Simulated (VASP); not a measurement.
Si3As, 4 atoms in the cell. It takes space group Fm-3m (No. 225, cubic). Conventional cell: a = 6.333 Å, b = 6.333 Å, c = 6.333 Å, α = 90.00°, β = 90.00°, γ = 90.00°. Si (site symmetry m-3m) has 8 Si at 2.74 Å and 6 As at 3.17 Å within 3.6 Å. Within 3.6 Å of Si (site symmetry -43m) lie 10 Si at 2.74 to 3.17 Å and 4 As at 2.74 Å. Within 3.6 Å of As (site symmetry m-3m) lie 14 Si at 2.74 to 3.17 Å. 

```yaml
Program: VASP 6.6.1
Task: single point
Functional: PBE
Potentials_or_basis: VASP PAW PBE potentials, release 64 (Si, As)
Cutoff: 500 eV
k_mesh: 12 × 12 × 12
Occupations: gaussian, width 0.1 eV
Spin: no spin polarisation
Dipole_correction: no
Further_INCAR_settings: ALGO = Normal; EDIFF = 1e-06; NBANDS = 16
```

Potentials or basis: VASP PAW PBE potentials, release 64 (Si, As).

Command:

```sh
$ cat potpaw_PBE.64/Si/POTCAR potpaw_PBE.64/As/POTCAR > POTCAR
$ mpirun -np 1 vasp_std > vasp.out
```

Hardware: 1 thread of Intel Xeon 8481C, on a shared host.

Problem. Estimate the wall time of this run.

Solution. It took 53 s on 1 thread of Intel Xeon 8481C, on a shared host, peak memory 0.24 GiB. Counts: scf iterations 11, k points 72.
